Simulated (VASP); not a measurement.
A run of VASP 6.6.1:

File POSCAR:

```
YbI2
1.0
    4.3584852070      0.0000000000      0.0000000000
   -2.1792426035      3.7745589113      0.0000000000
    0.0000000000      0.0000000000      7.1165245312
Yb I
1 2
Direct
    0.0000000000      0.0000000000      0.0000000000
    0.3333333333      0.6666666667      0.2505132920
    0.6666666667      0.3333333333      0.7494867080
```

File INCAR.step1:

```
ALGO = Normal ; EDIFF = 1E-7
ENCUT = 520 ; GGA = PS
ISIF = 2 ; ISMEAR = 0
LASPH = True ; LCHARG = True
LMAXMIX = 6 ; LREAL = False
LWAVE = False ; NBANDS = 26
NELM = 60 ; PREC = Accurate
SIGMA = 0.05
```

The input KPOINTS.step1:

```
k-points
0
Gamma
  8 8 6
```

Contents of INCAR.step2:

```
ALGO = Normal ; EDIFF = 1E-7
ENCUT = 520 ; GGA = PS
ICHARG = 11 ; ISIF = 2
ISMEAR = -5 ; LASPH = True
LCHARG = False ; LMAXMIX = 6
LORBIT = 11 ; LREAL = False
LWAVE = False ; NEDOS = 1001
NELM = 60 ; PREC = Accurate
SIGMA = 0.05
```

File KPOINTS.step2:

```
k-points
0
Gamma
  12 12 9
```

Potentials or basis: VASP PAW PBE potentials, release 64 (Yb, I).

Run with:

```sh
$ cat potpaw_PBE.64/Yb/POTCAR potpaw_PBE.64/I/POTCAR > POTCAR
$ cp INCAR.step1 INCAR
$ cp KPOINTS.step1 KPOINTS
$ mpirun -np 1 vasp_std > vasp.out
$ cp INCAR.step2 INCAR
$ cp KPOINTS.step2 KPOINTS
$ mpirun -np 1 vasp_std > vasp.out
```

Hardware: 1 thread of Intel(R) Xeon(R) 6975P-C (Granite Rapids), with other jobs on the host.

Task: How long does it take, and how much memory?

Result: It took 6.1 min on 1 thread of Intel(R) Xeon(R) 6975P-C (Granite Rapids), with other jobs on the host, peak memory 0.55 GiB. Counts: k points 143.
